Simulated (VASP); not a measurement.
A run of VASP 6.6.1 is set up as follows.

The input INCAR:

```
PREC = Accurate
ENCUT = 520
EDIFF = 1E-6
ISMEAR = 0
SIGMA = 0.1
LREAL = False
LASPH = True
NELM = 150
ALGO = Normal
ISIF = 2
LWAVE = False
LCHARG = False
ISPIN = 2
MAGMOM = 1 -1 0 0
LORBIT = 11
LMAXMIX = 4
GGA = PS
NBANDS = 27
```

File KPOINTS:

```
Automatic mesh
0
Gamma
  16 16 8
```

The input POSCAR:

```
IrO
1.0
    0.0000000000      2.3503969102      2.3503969102
    2.3503969102      0.0000000000      2.3503969102
    4.7007938204      4.7007938204      0.0000000000
Ir O
2 2
Direct
    0.0000000000      1.0000000000      1.0000000000
    0.0000000000      1.0000000000      0.5000000000
    0.2500000000      0.2500000000      0.1250000000
    0.2500000000      0.2500000000      0.6250000000
```

Potentials or basis: VASP PAW PBE potentials, release 64 (Ir, O).

Launch:

```console
$ cat potpaw_PBE.64/Ir/POTCAR potpaw_PBE.64/O/POTCAR > POTCAR
$ mpirun -np 1 vasp_std > vasp.out
```

(1) Estimate the pressure.

(2) Estimate the net moment.

(3) Predict the band gap on the k mesh.

Answers

(1) 1.6 GPa.

(2) 0.00 μB per cell.

(3) zero (filled and empty bands overlap).

Caveat: the PAW data sets were made with another functional, which shifts forces and pressure a little; spin-orbit coupling is left out, which moves the levels of the heavy elements.

Timing: the PBEsol single point behind this (4 atoms in its input) took 18 min (wall time) on one MPI rank of Intel Xeon 8259CL. The host was shared with other jobs.
